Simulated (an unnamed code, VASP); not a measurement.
# K: VASP beside the unnamed code

```
K
1.0
     0.00000    5.27400    5.27400
     5.27400    0.00000    5.27400
     5.27400    5.27400    0.00000
K
2
Cartesian
  1.3185 1.3185 1.3185
  9.2295 9.2295 9.2295
```

Alike in both runs: task single point; functional BLYP; k mesh 6 × 6 × 6; occupations fermi-dirac, width 0.1 eV; no spin polarisation.

|  | VASP | unnamed code |
| --- | --- | --- |
| version | VASP 6.6.1 | unnamed code |
| potentials or method | VASP PAW PBE potentials, release 64 (K_sv) | plane waves (420 eV) with PAW, scalar-relativistic |
| plane-wave cutoff (eV) | 520 | 420 |
| valence electrons in the cell | 18 | 18 |

```tsv
	VASP	unnamed code	unnamed code less VASP
pressure (GPa)	-0.1	-0.1	+0.01
```

VASP's potentials were made for PBE, not for BLYP. The functional is the same, so the differences come from potentials, cutoffs and numerics. The unnamed code's warnings: xc potential rough in thin density.
